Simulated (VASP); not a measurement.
# FrF (Pm-3m) in VASP: further runs

Runs on FrF. Level: PBEsol. Tasks: single point.

All numbers are computed with VASP 6.6.1; they aren't measurements. Logs are shortened: lines on timing, memory, paths and dates and some standing lists are left out, and cuts for length are marked.

## 1. The cell of the first run

Symmetry: Pm-3m, No. 221, cubic system. The conventional cell has a = 3.699 Å, b = 3.699 Å, c = 3.699 Å, α = 90.00°, β = 90.00°, γ = 90.00°. Within 4.2 Å of Fr (site symmetry m-3m) lie 8 F at 3.20 Å and 6 Fr at 3.70 Å. F (site symmetry m-3m) has 8 Fr at 3.20 Å and 6 F at 3.70 Å within 4.2 Å.

## 2. Single point, PBEsol

Input file INCAR:

```
  PREC = Accurate
  ENCUT = 600
  EDIFF = 1E-6
  ISMEAR = 0
  SIGMA = 0.05
  LREAL = False
  LASPH = True
  NELM = 120
  ALGO = Normal
  ISIF = 2
  LWAVE = False
  LCHARG = True
  GGA = PS
  LELF = True
  LVHAR = True
  NBANDS = 15
  GGA_COMPAT = False
```

Input file KPOINTS:

```
Automatic mesh
0
Gamma
  6 6 6
  0.5 0.5 0.5
```

Input file POSCAR:

```
FrF
1.0
    3.6993671563      0.0000000000      0.0000000000
    0.0000000000      3.6993671563      0.0000000000
    0.0000000000      0.0000000000      3.6993671563
Fr F
1 1
Direct
    0.0000000000      0.0000000000      0.0000000000
    0.5000000000      0.5000000000      0.5000000000
```

Potentials or basis: VASP PAW PBE potentials, release 64 (Fr_sv, F).

Started as:

```sh
$ cat potpaw_PBE.64/Fr_sv/POTCAR potpaw_PBE.64/F/POTCAR > POTCAR
$ mpirun -np 1 vasp_std > vasp.out
```

OUTCAR:

```text
PREC = Accurate
   ENCUT = 600
   EDIFF = 1E-6
   ISMEAR = 0
   LREAL = False
   LASPH = True
   NELM = 120
   ISIF = 2
   GGA = PS

 ion  position               nearest neighbor table
   1  0.000  0.000  0.000-
   2  0.500  0.500  0.500-

  LATTYP: Found a simple cubic cell.
 ALAT       =     3.6993671563

  Lattice vectors:

 A1 = (   3.6993671563,   0.0000000000,   0.0000000000)
 A2 = (   0.0000000000,   3.6993671563,   0.0000000000)
 A3 = (   0.0000000000,   0.0000000000,   3.6993671563)

Analysis of symmetry for initial positions (statically):
=====================================================================
 Subroutine PRICEL returns:
 Original cell was already a primitive cell.

 Routine SETGRP: Setting up the symmetry group for a
 simple cubic supercell.

 Subroutine GETGRP returns: Found 48 space group operations
 (whereof 48 operations were pure point group operations)
 out of a pool of 48 trial point group operations.

The static configuration has the point symmetry O_h .

Analysis of symmetry for dynamics (positions and initial velocities):
=====================================================================
 Subroutine PRICEL returns:
 Original cell was already a primitive cell.

 Routine SETGRP: Setting up the symmetry group for a
 simple cubic supercell.

 Subroutine GETGRP returns: Found 48 space group operations
 (whereof 48 operations were pure point group operations)
 out of a pool of 48 trial point group operations.

The dynamic configuration has the point symmetry O_h .

 Subroutine INISYM returns: Found 48 space group operations
 (whereof 48 operations are pure point group operations),
 and found     1 'primitive' translations

----------------------------------------------------------------------------------------

                                     Primitive cell

  volume of cell :      50.6270

  direct lattice vectors                    reciprocal lattice vectors
     3.699367156  0.000000000  0.000000000     0.270316505  0.000000000  0.000000000
     0.000000000  3.699367156  0.000000000     0.000000000  0.270316505  0.000000000
     0.000000000  0.000000000  3.699367156     0.000000000  0.000000000  0.270316505

  length of vectors
     3.699367156  3.699367156  3.699367156     0.270316505  0.270316505  0.270316505

  position of ions in fractional coordinates (direct lattice)
     0.000000000  0.000000000  0.000000000
     0.500000000  0.500000000  0.500000000
[... 71 lines left out ...]
   TEBEG  =    0.0;   TEEND  =   0.0 temperature during run
   PSTRESS=    0.0 pullay stress
   NELECT =      16.0000    total number of electrons
   NUPDOWN=      -1.0000    fix difference up-down
   EMIN   =  10.00;   EMAX   =-10.00  energy-range for DOS
   EFERMI =   0.00;   METHOD = LEGACY
   ISMEAR =     0;   SIGMA  =   0.05  broadening in eV -4-tet -1-fermi 0-gaus
   EFERMI_NEDOS =   21; number of points for ismear=-14 and -15
   IALGO  =     38    algorithm
   IMIX   =      4    mixing-type and parameters
     AMIX     =   0.40;   BMIX     =  1.00
     AMIX_MAG =   1.60;   BMIX_MAG =  1.00
  volume/ion in A,a.u.               =      25.31       170.82
  Fermi-wavevector in a.u.,A,eV,Ry     =   1.115118  2.107267 16.918675  1.243488
  Thomas-Fermi vector in A             =   2.251719
   LORBIT       =      0    0 simple, 1 ext, 2 COOP (PROOUT), +10 PAW based schemes
   GGA     = PS    functional components
   LHFCALC =     F    Hartree Fock is set to
   AEXX    =    0.0000 exact exchange contribution
   IVDW    =     0    specifies the selected vdW correction
   LEPSILON=     F    determine dielectric tensor
   LRPA    =     F    only Hartree local field effects (RPA)
 non-spin polarized calculation
 Gauss-broadening in eV      SIGMA  =   0.05
  energy-cutoff  :      600.00
  volume of cell :       50.63
 maximum number of plane-waves:      1705
 NGX is ok and might be reduce to    30
   NGX = 15   NGY = 15   NGZ = 15

 number of electron      15.9999993 magnetization

 Free energy of the ion-electron system (eV)
  ---------------------------------------------------
  ext. energy  EPLUGINS =         0.00000000
  ---------------------------------------------------
  free energy    TOTEN  =        -7.74592531 eV

  energy without entropy =       -7.74592531  energy(sigma->0) =       -7.74592531

 E-fermi :  -0.0454     XC(G=0):  -9.4269

 val. band max:       -0.3002016875   @ k =   0.0833   0.0833   0.0833
 cond. band min:       5.6225618628   @ k =   0.0833   0.0833   0.0833
 fundamental gap:      5.9227635503
 Fermi energy:        -0.0453821326

 k-point     1 :       0.0833    0.0833    0.0833
  band No.  band energies     occupation
      1     -21.3263      2.00000
      2     -18.9217      2.00000
      3      -4.2494      2.00000
      4      -4.2494      2.00000
      5      -4.1328      2.00000
      6      -0.5761      2.00000
      7      -0.3002      2.00000
      8      -0.3002      2.00000
      9       5.6226      0.00000
     10       6.3584      0.00000
     11       6.3584      0.00000
     12      12.4007      0.00000
     13      12.4007      0.00000
     14      12.9512      0.00000
[... 149 lines left out ...]
      2     -18.9552      2.00000
      3      -5.5648      2.00000
      4      -5.4876      2.00000
      5      -5.4876      2.00000
      6      -1.2077      2.00000
      7      -1.2077      2.00000
      8      -1.0233      2.00000
      9       7.6045      0.00000
     10       7.9444      0.00000
     11       7.9444      0.00000
     12      13.2049      0.00000
     13      13.5806      0.00000
     14      13.5806      0.00000
     15      13.8059      0.00000

------------------------ aborting loop because EDIFF is reached ----------------------------------------

  FORCE on cell =-STRESS in cart. coord.  units (eV):
  Direction    XX          YY          ZZ          XY          YZ          ZX
  --------------------------------------------------------------------------------------
  -------------------------------------------------------------------------------------
  Total       -0.0618448     -0.0618448     -0.0618448      0.0000000     -0.0000000     -0.0000000
  in kB       -1.9571820     -1.9571820     -1.9571820      0.0000000     -0.0000000     -0.0000000
  external PRESSURE =      -1.9571820 kB  Pullay stress =       0.0000000 kB

 VOLUME and BASIS-vectors are now :
 -----------------------------------------------------------------------------
  energy-cutoff  :      600.00
  volume of cell :       50.63
      direct lattice vectors                 reciprocal lattice vectors
     3.699367156  0.000000000  0.000000000     0.270316505  0.000000000  0.000000000
     0.000000000  3.699367156  0.000000000     0.000000000  0.270316505  0.000000000
     0.000000000  0.000000000  3.699367156     0.000000000  0.000000000  0.270316505

 POSITION                                       TOTAL-FORCE (eV/Angst)
 -----------------------------------------------------------------------------------
      0.00000      0.00000      0.00000         0.000000      0.000000      0.000000
      1.84968      1.84968      1.84968         0.000000      0.000000      0.000000
 -----------------------------------------------------------------------------------
    total drift:                                0.000000      0.000000      0.000000

  FREE ENERGIE OF THE ION-ELECTRON SYSTEM (eV)
  ---------------------------------------------------
  free  energy   TOTEN  =        -7.7459253087 eV

  energy  without entropy=       -7.7459253087  energy(sigma->0) =       -7.74592531
```

Wall time 12 s (1 thread of Intel Xeon Platinum 8488C (Sapphire Rapids), shared host); peak memory 0.18 GiB.

Results:

```
Free energy            : -7.7459 eV
Pressure               : -0.2 GPa
Band gap on the k mesh : 5.92 eV
```

Caveat: the PAW data sets were made with another functional, which shifts forces and pressure a little; spin-orbit coupling is left out, which moves the levels of the heavy elements; a shifted mesh leaves out Γ, where band edges can lie. A k mesh can miss the band edges.

(Continued in part 2 of 2.)
